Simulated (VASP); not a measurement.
# WSe2 (Cm) in VASP: single point with PBE

Aim: the single point of WSe2 with PBE.

Program: VASP 6.6.1. These are calculated values, not measurements. Logs are shortened: lines on timing, memory, paths and dates and some standing lists are left out, and cuts for length are marked.

### 1 The cell of the first run

It takes space group Cm (No. 8, monoclinic). Conventional cell: a = 5.719 Å, b = 3.422 Å, c = 6.850 Å, α = 90.00°, β = 106.16°, γ = 90.00°. W (site symmetry m) has 6 Se at 2.53 to 2.55 Å and 6 W at 3.33 to 3.42 Å within 3.5 Å. Se (site symmetry m) has 3 W at 2.53 to 2.55 Å and 7 Se at 3.29 to 3.42 Å within 3.5 Å. Within 3.5 Å of Se (site symmetry m) lie 3 W at 2.53 to 2.55 Å and 7 Se at 3.29 to 3.42 Å.

### 2 Single point, PBE (uniaxial x strain +3.6%)

Contents of INCAR:

```
ALGO = Normal
EDIFF = 1E-7
ENCUT = 520
GGA = PE
ISIF = 2
ISMEAR = -1
LASPH = T
LCHARG = F
LREAL = F
LWAVE = F
NBANDS = 20
NELM = 80
PREC = Accurate
SIGMA = 0.02
```

Contents of KPOINTS:

```
k-points
0
Gamma
  10 10 10
```

Contents of POSCAR:

```
WSe2
1.0
    1.7108428338      0.9532479933      6.5796479418
   -1.7108428338      0.9532479933      6.5796479418
    0.0000000000     -1.9064959865      6.5796479418
W Se
1 2
Direct
   -0.0015286637     -0.0015286637      0.0030175253
    0.4174917810      0.4174917810      0.4149146045
    0.2507035493      0.2507035493      0.2487345369
```

Potentials or basis: VASP PAW PBE potentials, release 64 (W_sv, Se).

On the command line:

```
> cat potpaw_PBE.64/W_sv/POTCAR potpaw_PBE.64/Se/POTCAR > POTCAR
> mpirun -np 1 vasp_std > vasp.out
```

OUTCAR:

```text
EDIFF = 1E-7
   ENCUT = 520
   GGA = PE
   ISIF = 2
   ISMEAR = -1
   LASPH = T
   LREAL = F
   NELM = 80
   PREC = Accurate

 ion  position               nearest neighbor table
   1  0.998  0.998  0.003-   3 2.53   2 2.53   3 2.55   3 2.55   2 2.55   2 2.55
   2  0.417  0.417  0.415-   1 2.53   1 2.55   1 2.55
   3  0.251  0.251  0.249-   1 2.53   1 2.55   1 2.55

  LATTYP: Found a base centered monoclinic cell.
 ALAT       =     5.7194879596
 B/A-ratio  =     0.5982503489
 C/A-ratio  =     1.1977106297
 COS(beta)  =    -0.2783087376

  Lattice vectors:

 A1 = (   1.7108428338,   2.8597439798,   0.0000000000)
 A2 = (  -1.7108428338,   2.8597439798,   0.0000000000)
 A3 = (   0.0000000000,  -1.9064959865,   6.5796479418)

Analysis of symmetry for initial positions (statically):
=====================================================================
 Subroutine PRICEL returns:
 Original cell was already a primitive cell.

 Routine SETGRP: Setting up the symmetry group for a
 base centered monoclinic supercell.

 Subroutine GETGRP returns: Found  2 space group operations
 (whereof  2 operations were pure point group operations)
 out of a pool of  4 trial point group operations.

The static configuration has the point symmetry C_1h.

Analysis of symmetry for dynamics (positions and initial velocities):
=====================================================================
 Subroutine PRICEL returns:
 Original cell was already a primitive cell.

 Routine SETGRP: Setting up the symmetry group for a
 base centered monoclinic supercell.

 Subroutine GETGRP returns: Found  2 space group operations
 (whereof  2 operations were pure point group operations)
 out of a pool of  4 trial point group operations.

The dynamic configuration has the point symmetry C_1h.

 Subroutine INISYM returns: Found  2 space group operations
 (whereof  2 operations are pure point group operations),
 and found     1 'primitive' translations

----------------------------------------------------------------------------------------

                                     Primitive cell

  volume of cell :      64.3828
[... 83 lines left out ...]
   ISTART =      0    job   : 0-new  1-cont  2-samecut
   ICHARG =      2    charge: 1-file 2-atom 10-const
   ISPIN  =      1    spin polarized calculation?
   LNONCOLLINEAR =      F non collinear calculations
   LSORBIT =      F    spin-orbit coupling
   LASPH  =      T    aspherical Exc in radial PAW
   ENCUT  =  520.0 eV  38.22 Ry    6.18 a.u.  12.76 12.76 12.74*2*pi/ulx,y,z
   NELM   =     80;   NELMIN=  2; NELMDL= -5     # of ELM steps
   EDIFF  = 0.1E-06   stopping-criterion for ELM
   LREAL  =      F    real-space projection
   EDIFFG = 0.1E-05   stopping-criterion for IOM
   NSW    =      0    number of steps for IOM
   IBRION =     -1    ionic relax: 0-MD 1-quasi-New 2-CG
   NFREE  =      0    steps in history (QN), initial steepest desc. (CG)
   ISIF   =      2    stress and relaxation
   ISYM   =      2    0-nonsym 1-usesym 2-fastsym
   POTIM  = 0.5000    time-step for ionic-motion
   TEBEG  =    0.0;   TEEND  =   0.0 temperature during run
   PSTRESS=    0.0 pullay stress
   NELECT =      26.0000    total number of electrons
   NUPDOWN=      -1.0000    fix difference up-down
   EMIN   =  10.00;   EMAX   =-10.00  energy-range for DOS
   EFERMI =   0.00;   METHOD = LEGACY
   ISMEAR =    -1;   SIGMA  =   0.02  broadening in eV -4-tet -1-fermi 0-gaus
   EFERMI_NEDOS =   21; number of points for ismear=-14 and -15
   IALGO  =     38    algorithm
   IMIX   =      4    mixing-type and parameters
     AMIX     =   0.40;   BMIX     =  1.00
     AMIX_MAG =   1.60;   BMIX_MAG =  1.00
  volume/ion in A,a.u.               =      21.46       144.83
  Fermi-wavevector in a.u.,A,eV,Ry     =   1.210067  2.286694 19.922486  1.464261
  Thomas-Fermi vector in A             =   2.345625
   LORBIT       =      0    0 simple, 1 ext, 2 COOP (PROOUT), +10 PAW based schemes
   GGA     = PE    functional components
   LHFCALC =     F    Hartree Fock is set to
   AEXX    =    0.0000 exact exchange contribution
   IVDW    =     0    specifies the selected vdW correction
   LEPSILON=     F    determine dielectric tensor
   LRPA    =     F    only Hartree local field effects (RPA)
 non-spin polarized calculation
  energy-cutoff  :      520.00
  volume of cell :       64.38
 maximum number of plane-waves:      1759
 NGX is ok and might be reduce to    54

 number of electron      26.0000002 magnetization

 Free energy of the ion-electron system (eV)
  ---------------------------------------------------
  ext. energy  EPLUGINS =         0.00000000
  ---------------------------------------------------
  free energy    TOTEN  =       -21.56405567 eV

  energy without entropy =      -21.56405567  energy(sigma->0) =      -21.56405567

 E-fermi :   6.1878     XC(G=0): -10.4131

 val. band max:        5.7552134841   @ k =   0.5000   0.5000   0.5000
 cond. band min:       6.7775332379   @ k =  -0.3000   0.3000   0.0000
 fundamental gap:      1.0223197538
 Fermi energy:         6.1877728336

 k-point     1 :       0.0000    0.0000    0.0000
  band No.  band energies     occupation
      1     -68.7465      2.00000
      2     -32.9490      2.00000
      3     -32.9113      2.00000
      4     -32.8605      2.00000
      5      -9.4080      2.00000
      6      -7.8584      2.00000
[... 541 lines left out ...]
     19      12.7560      0.00000
     20      13.7146      0.00000

 [... further k-points ...]

------------------------ aborting loop because EDIFF is reached ----------------------------------------

  FORCE on cell =-STRESS in cart. coord.  units (eV):
  Direction    XX          YY          ZZ          XY          YZ          ZX
  --------------------------------------------------------------------------------------
  -------------------------------------------------------------------------------------
  Total       -1.2391379      0.5790191      1.6070910      0.0000000     -0.0396468      0.0000000
  in kB      -30.8361613     14.4089904     39.9927366      0.0000000     -0.9866176      0.0000000
  external PRESSURE =       7.8551886 kB  Pullay stress =       0.0000000 kB

 VOLUME and BASIS-vectors are now :
 -----------------------------------------------------------------------------
  energy-cutoff  :      520.00
  volume of cell :       64.38
      direct lattice vectors                 reciprocal lattice vectors
     1.710842834  0.953247993  6.579647942     0.292253613  0.174840826  0.050661272
    -1.710842834  0.953247993  6.579647942    -0.292253613  0.174840826  0.050661272
     0.000000000 -1.906495986  6.579647942     0.000000000 -0.349681652  0.050661272

 POSITION                                       TOTAL-FORCE (eV/Angst)
 -----------------------------------------------------------------------------------
      0.00000      1.89783     13.15903         0.000000     -0.037891      0.001084
      0.00000      0.00491      8.22389         0.000000      0.017796      0.294723
      0.00000      0.00375      4.93567         0.000000      0.020095     -0.295806
 -----------------------------------------------------------------------------------
    total drift:                                0.000000      0.000333     -0.000018

  FREE ENERGIE OF THE ION-ELECTRON SYSTEM (eV)
  ---------------------------------------------------
  free  energy   TOTEN  =       -21.5640556685 eV

  energy  without entropy=      -21.5640556685  energy(sigma->0) =      -21.56405567
```

Wall time 23 min (1 thread of Intel Xeon Platinum 8488C (Sapphire Rapids), shared host); peak memory 0.61 GiB.

Results:

- Free energy: -21.5641 eV
- Pressure: 0.8 GPa
- Largest force: 0.296 eV/Å
- Band gap on the k mesh: 1.02 eV (least direct gap 1.54 eV)

Forces on the atoms (eV/Å):
```
W    0.000 -0.038  0.001
Se   0.000  0.018  0.295
Se   0.000  0.020 -0.296
```

Stress tensor (GPa, compression positive):
```
-3.08  0.00  0.00
 0.00  1.44 -0.10
 0.00 -0.10  4.00
```

Levels at points of the mesh, in eV from the valence-band top:
```tsv
k point	band 9	band 10	band 11	band 12	band 13	band 14	band 15	band 16	band 17	band 18
(0.00, 0.00, 0.00)	-2.74	-1.94	-1.73	-1.12	-0.91	2.25	2.44	2.53	2.85	3.99
(0.50, 0.00, 0.00)	-4.70	-3.40	-2.18	-1.48	-1.33	1.71	2.16	3.24	3.77	4.10
(0.50, 0.50, 0.00)	-4.38	-3.69	-2.56	-1.87	-1.22	1.79	2.26	2.91	4.09	4.48
(0.00, 0.00, 0.50)	-4.66	-3.76	-2.08	-1.68	-1.31	1.82	2.15	3.24	3.62	4.09
(0.50, 0.00, 0.50)	-4.41	-3.33	-2.70	-1.50	-1.34	1.68	2.23	2.99	4.19	4.47
(0.50, 0.50, 0.50)	-3.11	-2.76	-1.91	-1.69	0.00	2.34	2.41	2.53	2.72	4.66
```

Caveat: the cell differs from its parent crystal (uniaxial x strain +3.6%); the stress differs along the axes, from -3 to 4 GPa; spin-orbit coupling is left out, which moves the levels of the heavy elements. A k mesh can miss the band edges.
